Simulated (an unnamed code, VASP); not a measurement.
## Ca2SiN2: VASP beside the unnamed code

```
Ca Si N
1.0
     4.50355    0.00000    0.00000
    -2.25178    3.90019    0.00000
     0.00000    0.00000    5.01277
Ca Si N
2 1 2
Direct
  0.33333 0.66667 0.50000
  0.66667 0.33333 0.50000
  0.00000 0.00000 0.50000
  0.00000 0.00000 0.11745
  0.00000 0.00000 0.88255
```

Alike in both runs: task relaxation of cell and atoms; functional PBE; k mesh 6 × 6 × 4; occupations gaussian, width 0.1 eV; no spin polarisation.

|  | VASP | unnamed code |
| --- | --- | --- |
| version | VASP 6.6.1 | unnamed code |
| potentials or method | VASP PAW PBE potentials, release 64 (Ca_sv, Si, N), cutoff 600 eV | scalar-relativistic, plane waves, PAW |
| valence electrons in the cell | 34 | 34 |

The unnamed code gave:

| Property | Result |
| --- | --- |
| gap on the k mesh at the Fermi level, each at its own relaxed structure (eV) | none |
| relaxed volume (Å³/atom) | 26.94 |
| relaxed length of the cell vector where the two differ most in proportion (Å) | 5.501 |

Task: Which values does VASP return?

Result: gap on the k mesh at the Fermi level, each at its own relaxed structure (eV): none; relaxed volume (Å³/atom): 26.54; relaxed length of the cell vector where the two differ most in proportion (Å): 5.469.

A gap of «none» marks a metal or a gap that the smearing closes.

Noted on VASP's run: the standard files for N, O and F lose accuracy on very short bonds; the volume moved by over 15 %.

Wall times: PBE cell relaxation in the unnamed code, 2.6 min on one thread of Intel Xeon at 2.5 GHz (Skylake/Cascade Lake). The hosts were shared, so the times are rough. The unnamed code was a development build.
